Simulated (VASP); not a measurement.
Wanted: the native input for a VASP 6.6.1 run.

| Quantity | Value |
| --- | --- |
| Task | single point |
| Functional | PBE |
| Potentials or basis | VASP PAW PBE potentials, release 64 (Cd, I) |
| Cutoff | 500 eV |
| k mesh | 6 × 6 × 4 |
| Occupations | gaussian, width 0.1 eV |
| Spin | no spin polarisation |
| Dipole correction | no |
| Further INCAR settings | ALGO = Normal; EDIFF = 1e-06; NBANDS = 16 |

The structure of CdI lies in POSCAR:

```
CdI
1.0
    3.1654658300      0.0000000000      0.0000000000
    0.0000000000      3.1654658300      0.0000000000
    0.0000000000      0.0000000000      7.4638896000
Cd I
1 1
Direct
    0.5000000000      0.5000000000      0.0000000000
    0.0000000000      0.0000000000      0.5000000000
```

The cell was generated, and may not be a known phase.

One way to write it, as run:

INCAR

```
SYSTEM = CdI
PREC = Accurate ; ENCUT = 500
EDIFF = 1E-6 ; ISMEAR = 0
SIGMA = 0.1 ; LREAL = .False.
LASPH = .True. ; NELM = 120
ALGO = Normal ; ISIF = 2
LWAVE = .False. ; LCHARG = .False.
GGA = PE ; NBANDS = 16
GGA_COMPAT = .False.
```

KPOINTS

```
Automatic mesh
0
Gamma
  6 6 4
  0 0 0
```

Potentials or basis: VASP PAW PBE potentials, release 64 (Cd, I).

The run is started by

```sh
$ cat potpaw_PBE.64/Cd/POTCAR potpaw_PBE.64/I/POTCAR > POTCAR
$ mpirun -np 1 vasp_std > vasp.out
```

Results of the run:

```json
{"Pressure": "1.4 GPa", "Band gap on the k mesh": "zero (an odd number of electrons rules out a gap without spin polarisation)"}
```

Caveat: spin-orbit coupling is left out, which moves the levels of the heavy elements; an odd number of electrons without spin polarisation forces a metal; a magnetic or distorted state may lie lower.

It took 20 s on 1 thread of Intel Xeon 8481C (shared host), peak memory 0.19 GiB.
